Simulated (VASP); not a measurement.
Wanted: the native input for a VASP 6.6.1 run.

```
Task                   : single point
Functional             : LDA
Potentials or basis    : VASP PAW LDA potentials, release 64 (Zn, S)
Cutoff                 : 500 eV
k mesh                 : 8 × 8 × 8
Occupations            : gaussian, width 0.02 eV
Spin                   : no spin polarisation
Dipole correction      : no
Further INCAR settings : ALGO = Normal; EDIFF = 1e-06; NBANDS = 16
```

The structure of ZnS lies in POSCAR:

```
ZnS
1.0
    0.0000000000      2.6484058459      2.6484058459
    2.6484058459      0.0000000000      2.6484058459
    2.6484058459      2.6484058459      0.0000000000
Zn S
1 1
Direct
    0.0000000000      0.0000000000      0.0000000000
    0.7500000000      0.7500000000      0.7500000000
```

The input as run:

INCAR

```
PREC = Accurate
ENCUT = 500
EDIFF = 1E-6
ISMEAR = 0
SIGMA = 0.02
LREAL = F
LASPH = T
NELM = 120
ALGO = Normal
ISIF = 2
LWAVE = F
LCHARG = F
NBANDS = 16
GGA_COMPAT = F
```

KPOINTS

```
Automatic mesh
0
Gamma
  8 8 8
```

Potentials or basis: VASP PAW LDA potentials, release 64 (Zn, S).

Run with:

```console
$ cat potpaw_LDA.64/Zn/POTCAR potpaw_LDA.64/S/POTCAR > POTCAR
$ mpirun -np 1 vasp_std > vasp.out
```

Results of the run:

| Property | Result |
| --- | --- |
| Pressure | 0.2 GPa |
| Band gap on the k mesh | 2.16 eV |

It took 19 s on 1 thread of Intel Xeon 8481C, on a shared host, peak memory 0.14 GiB.
